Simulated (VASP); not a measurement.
Set up this calculation in VASP 6.6.1, as the native input.

```yaml
Task: single point
Functional: PBE
Potentials_or_basis: VASP PAW PBE potentials, release 64 (Ag, Ga_d, Se)
Cutoff: 400 eV
k_mesh: 3 × 3 × 3
Occupations: methfessel-paxton, width 0.15 eV
Spin: no spin polarisation
Dipole_correction: no
Further_INCAR_settings: ALGO = Normal; EDIFF = 1e-06; NBANDS = 40
```

The structure of Ga2AgSe4 lies in POSCAR:

```
Ga2AgSe4
1.0
    0.0000000000      6.0557570000     -0.0000002700
    6.0557570000      0.0000000000     -0.0000002700
    3.0278782500      3.0278782500     -5.5153722700
Ag Ga Se
1 2 4
Direct
   -0.1297447463      0.2458761711     -0.2538372684
    0.4756110136      0.4800892316      0.0160733923
    0.2772201326      0.7463053353      0.4825710022
    0.3756703639      0.3799847709      0.7499910420
    0.6279139084      0.1217983228      0.2185484023
    0.8736865759      0.8184034792      0.7409751043
    0.1263760545      0.5956374532      0.2760458824
```

The input as run:

INCAR

```
  PREC = Accurate
  ENCUT = 400
  EDIFF = 1E-6
  ISMEAR = 1
  SIGMA = 0.15
  LREAL = F
  LASPH = T
  NELM = 120
  ALGO = Normal
  ISIF = 2
  LWAVE = F
  LCHARG = F
  GGA = PE
  NBANDS = 40
  GGA_COMPAT = F
```

KPOINTS

```
Automatic mesh
0
Gamma
  3 3 3
```

Potentials or basis: VASP PAW PBE potentials, release 64 (Ag, Ga_d, Se).

Run with:

```console
$ cat potpaw_PBE.64/Ag/POTCAR potpaw_PBE.64/Ga_d/POTCAR potpaw_PBE.64/Se/POTCAR > POTCAR
$ mpirun -np 1 vasp_std > vasp.out
```

It gave:

```json
{
  "Pressure": "-1.6 GPa",
  "Largest force": "0.058 eV/Å",
  "Band gap on the k mesh": "zero (an odd number of electrons rules out a gap without spin polarisation)"
}
```

Caveat: the k points lie up to 0.39 Å⁻¹ apart, too coarse for converged energies and pressures of a metal; an odd number of electrons without spin polarisation forces a metal; a magnetic or distorted state may lie lower.

Run time: 110 s on 1 thread of Intel(R) Xeon(R) Processor (Emerald Rapids), on a shared host, peak memory 0.3 GiB.
